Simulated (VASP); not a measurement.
**Cr: single point with PBEsol**

Crystal: Cr.

```
CELL_PARAMETERS angstrom
-1.38881 1.38881 1.38881
1.38881 -1.38881 1.38881
1.38881 1.38881 -1.38881
ATOMIC_POSITIONS crystal
Cr 0.00000 0.00000 0.00000
```

| Item | Value |
| --- | --- |
| Program | VASP 6.6.1 |
| Task | single point |
| Functional | PBEsol |
| Potentials or basis | VASP PAW PBE potentials, release 64 (Cr_pv) |
| Cutoff | 520 eV |
| k mesh | 20 × 20 × 20 |
| Occupations | gaussian, width 0.1 eV |
| Spin | no spin polarisation |

The pressure is 11.6 GPa and the band gap on the k mesh is zero (bands 6 and 7 overlap by 3.75 eV).

Levels at points of the mesh, in eV from the Fermi level:
```tsv
k point	band 3	band 4	band 5	band 6	band 7	band 8	band 9	band 10
(0.00, 0.00, 0.00)	-42.49	-8.16	-1.03	-1.03	-1.03	1.20	1.20	7.12
(0.50, 0.00, 0.00)	-42.50	-4.87	-2.76	1.23	1.30	1.60	3.16	7.11
(0.50, 0.50, 0.50)	-43.29	-4.86	-4.86	2.72	2.72	2.72	7.11	11.26
```

It took 51 s on 1 thread of Intel Xeon 8259CL, with other jobs on the host, peak memory 0.15 GiB.

Caveat: the cell stands under pressure; the PAW data sets were made with another functional, which shifts forces and pressure a little; the run has no spin polarisation. Spin polarisation is off, so any magnetic state and its effect on volume and gap are missing.
